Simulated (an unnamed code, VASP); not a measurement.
# InAs in VASP and in the unnamed code

The input POSCAR:

```
InAs
1.0
    0.0000000000      2.7239613116      2.7239613116
    2.7239613116      0.0000000000      2.7239613116
    2.7239613116      2.7239613116      0.0000000000
In As
1 1
Direct
    0.5000000000      0.5000000000      0.5000000000
    0.0000000000      0.0000000000      0.0000000000
```

The input INCAR.step1:

```
  PREC = Accurate
  ENCUT = 520
  ISMEAR = 0
  SIGMA = 0.05
  LREAL = F
  LASPH = T
  NELM = 60
  NBANDS = 16
  GGA = PE
  ALGO = Normal
  EDIFF = 1E-4
  LWAVE = T
  LCHARG = F
```

Contents of INCAR.step2:

```
  PREC = Accurate
  ENCUT = 520
  EDIFF = 1E-6
  ISMEAR = 0
  SIGMA = 0.05
  LREAL = F
  LASPH = T
  NELM = 60
  ALGO = Normal
  ISIF = 2
  LWAVE = F
  LCHARG = T
  METAGGA = R2SCAN
  LMIXTAU = T
  LELF = T
  LVHAR = T
  NBANDS = 16
  ISTART = 1
```

File KPOINTS:

```
regular mesh
0
Gamma
  14 14 14
```

Input for the unnamed code:

```yaml
crystal:
  lattice:
    - [0.0, 2.7239613116, 2.7239613116]
    - [2.7239613116, 0.0, 2.7239613116]
    - [2.7239613116, 2.7239613116, 0.0]
  atoms:
    - { symbol: In, position: [0.5, 0.5, 0.5] }
    - { symbol: As, position: [0.0, 0.0, 0.0] }
basis:
  ecutwfc: 500
  ecutrho_ratio: 4
kpoints:
  mp_grid: { grid: [14, 14, 14] }
hamiltonian:
  xc: r2scan
scf:
  occupations: { method: gaussian, width: 0.05 }
output:
  forces: true
  stress: true
  eigenvalues: true
```

Alike in both runs: task single point; functional r2SCAN; k mesh 14 × 14 × 14; occupations gaussian, width 0.05 eV; no spin polarisation.

```csv
,VASP,unnamed code
version,VASP 6.6.1,unnamed code
potentials or method,"VASP PAW PBE potentials, release 64 (In_d, As)","scalar-relativistic, plane waves, PAW"
plane-wave cutoff (eV),520,500
valence electrons in the cell,18,28
```

|  | VASP | unnamed code | unnamed code less VASP |
| --- | --- | --- | --- |
| gap on the k mesh at the Fermi level (eV) | none | none | - |
| pressure (GPa) | 12.7 | 12.5 | -0.22 |

VASP's potentials were made for PBE, not for r2SCAN. A gap of «none» marks a metal or a gap that the smearing closes. VASP's potentials hold 18 valence electrons a cell and the unnamed code's 28, so a difference there can come from the potentials and not from the codes.

Run times:

|  | VASP | unnamed code |
| --- | --- | --- |
| wall time | not given | 6.6 s |
| run on | 1 core | 1 thread |
| processor | Intel Xeon 6975P-C (Granite Rapids) | Intel Xeon Platinum 8375C (Ice Lake) |
| launch command | `mpirun -np 1 vasp_std > vasp.out` | `dft run input.yaml --threads 1 --pin off --max-ram 2560MiB --backend cpu --events-out ev --progress --plain --runs-dir out` |

Each run was timed once on a host shared with other jobs, which can slow it. A run may also have computed things that aren't shown. The unnamed code was a development build.
